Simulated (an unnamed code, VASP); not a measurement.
**One calculation of Ni2SbTe, two programs**

```xyz
4
Lattice="3.9656 0.0000 0.0000 -1.9828 3.4343 0.0000 0.0000 0.0000 5.2035" Properties=species:S:1:pos:R:3 pbc="T T T"
Te    0.0000    2.2896    0.0000
Sb    1.9828    1.1448    2.6017
Ni    0.0000    0.0000    1.3174
Ni    0.0000    0.0000    3.8861
```

Alike in both runs: task single point; functional PBE; k mesh 8 × 8 × 5; occupations fermi-dirac, width 0.05 eV; collinear spin.

|  | VASP | unnamed code |
| --- | --- | --- |
| version | VASP 6.6.1 | unnamed code |
| potentials or method | VASP PAW PBE potentials, release 64 (Te, Sb, Ni) | unnamed-code PAW |
| plane-wave cutoff (eV) | 600 | 420 |
| valence electrons in the cell | 31 | 67 |

The unnamed code gave:

```
gap on the k mesh at the Fermi level (eV)                     : none
pressure (GPa)                                                : 2.8
traceless stress, the component that is largest in VASP (GPa) : -0.60
rms of the force components (eV/Å)                            : 0.006
net moment per atom (μB)                                      : 0.00
```

Task: What did VASP give for the same quantities?

Result: gap on the k mesh at the Fermi level (eV): none; pressure (GPa): 2.8; traceless stress, the component that is largest in VASP (GPa): -0.54; rms of the force components (eV/Å): 0.006; net moment per atom (μB): 0.00.

Atom by atom the forces differ by 0.000 eV/Å (rms over components). A gap of «none» marks a metal or a gap that the smearing closes. VASP's potentials hold 31 valence electrons a cell and the unnamed code's 67, so a difference there can come from the potentials and not from the codes.

Neither program's run includes spin-orbit coupling.

Run times:

|  | VASP | unnamed code |
| --- | --- | --- |
| wall time | not given | 45 s |
| run on | 1 core | 2 threads |
| processor | virtual AMD Turin | Arm Neoverse V2 |
| launch command | `mpirun -np 1 vasp_std > vasp.out` | `dft run input.yaml --threads 2 --pin off --max-ram 5632MiB --backend cpu --events-out ev --progress --plain --runs-dir out` |

Each time is that of a single run on a host shared with other jobs, which can slow it. A time includes anything else that the run computed. The unnamed code was a development build. These times show the scale of the cost.
